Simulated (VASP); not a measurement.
Input of a VASP 6.6.1 run:

File POSCAR:

```
Ti
1.0
    0.0000000000      1.9285000000      2.1315000000
    1.9285000000      0.0000000000      2.1315000000
    1.9285000000      1.9285000000      0.0000000000
Ti
1
Direct
    0.0000000000      0.0000000000      0.0000000000
```

Contents of INCAR.step1:

```
PREC = Accurate ; ENCUT = 520
ISMEAR = 0 ; SIGMA = 0.15
LREAL = False ; LASPH = True
NELM = 60 ; NBANDS = 12
GGA = PE ; ALGO = Normal
EDIFF = 1E-4 ; LWAVE = True
LCHARG = False
```

File INCAR.step2:

```
PREC = Accurate ; ENCUT = 520
EDIFF = 1E-6 ; ISMEAR = 0
SIGMA = 0.15 ; LREAL = False
LASPH = True ; NELM = 60
ALGO = Normal ; ISIF = 2
LWAVE = False ; LCHARG = False
METAGGA = R2SCAN ; LMIXTAU = True
NBANDS = 12 ; ISTART = 1
```

The input KPOINTS:

```
regular mesh
0
Gamma
  20 20 20
```

Potentials or basis: VASP PAW PBE potentials, release 64 (Ti_sv).

Command:

```bash
$ cat potpaw_PBE.64/Ti_sv/POTCAR > POTCAR
$ cp INCAR.step1 INCAR
$ mpirun -np 1 vasp_std > vasp.out
$ cp INCAR.step2 INCAR
$ mpirun -np 1 vasp_std > vasp.out
```

Question: What does it give for the band gap on the k mesh?

Answer: Zero (bands 6 and 7 overlap by 1.52 eV).

Question: Estimate the pressure.

Answer: 11.9 GPa.

Stress tensor (GPa, compression positive):
```
12.71  0.00  0.00
 0.00 12.71  0.00
 0.00  0.00 10.25
```

Caveat: the cell differs from its parent crystal (strain -0.050 along x and y, +0.050 along z); the cell stands under pressure; the PAW data sets were made with another functional, which shifts forces and pressure a little.

Cost: the r2SCAN single point behind this took 5.9 min of wall time on one MPI rank of Intel Xeon Platinum 8375C (Ice Lake). The host was shared, so the time is rough.
